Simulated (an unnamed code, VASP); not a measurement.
# Two plane-wave programs on Zr

```
CELL_PARAMETERS angstrom
3.18391 0.00000 0.00000
-1.59196 2.75735 0.00000
0.00000 0.00000 5.11781
ATOMIC_POSITIONS crystal
Zr 0.33333 0.66667 0.25000
Zr 0.66667 0.33333 0.75000
```

Alike in both runs: functional PBEsol; k mesh 15 × 15 × 8; occupations gaussian, width 0.1 eV; no spin polarisation.

The unnamed code relaxed the structure, and its values are those at the end. VASP's run is a single point on that final structure, the one shown.

```csv
,VASP,unnamed code
version,VASP 6.6.1,unnamed code
potentials or method,"VASP PAW PBE potentials, release 64 (Zr_sv)","scalar-relativistic, plane waves, PAW"
plane-wave cutoff (eV),500,420
valence electrons in the cell,24,24
```

|  | VASP | unnamed code | unnamed code less VASP |
| --- | --- | --- | --- |
| gap on the k mesh at the Fermi level (eV) | none | none | - |
| pressure (GPa) | 0.0 | 0.0 | -0.04 |

VASP's potentials were made for PBE, not for PBEsol, and the unnamed code warns of the same on its side. A gap of «none» marks a metal or a gap that the smearing closes.

Run times:

|  | unnamed code | VASP |
| --- | --- | --- |
| wall time | 7 s | not given |
| run on | 6 threads | 1 core |
| processor | Intel Xeon at 2.5 GHz (Skylake/Cascade Lake) | AMD EPYC 7R13 |
| launch command | `dft run input.yaml --threads 6 --pin off --max-ram 17408MiB --backend cpu --events-out ev --progress --plain --runs-dir out` | `mpirun -np 1 vasp_std > vasp.out` |

Each run was timed once on a shared host, so it is rough. The unnamed code's time covers its whole relaxation, of 4 steps. The unnamed code was a development build.
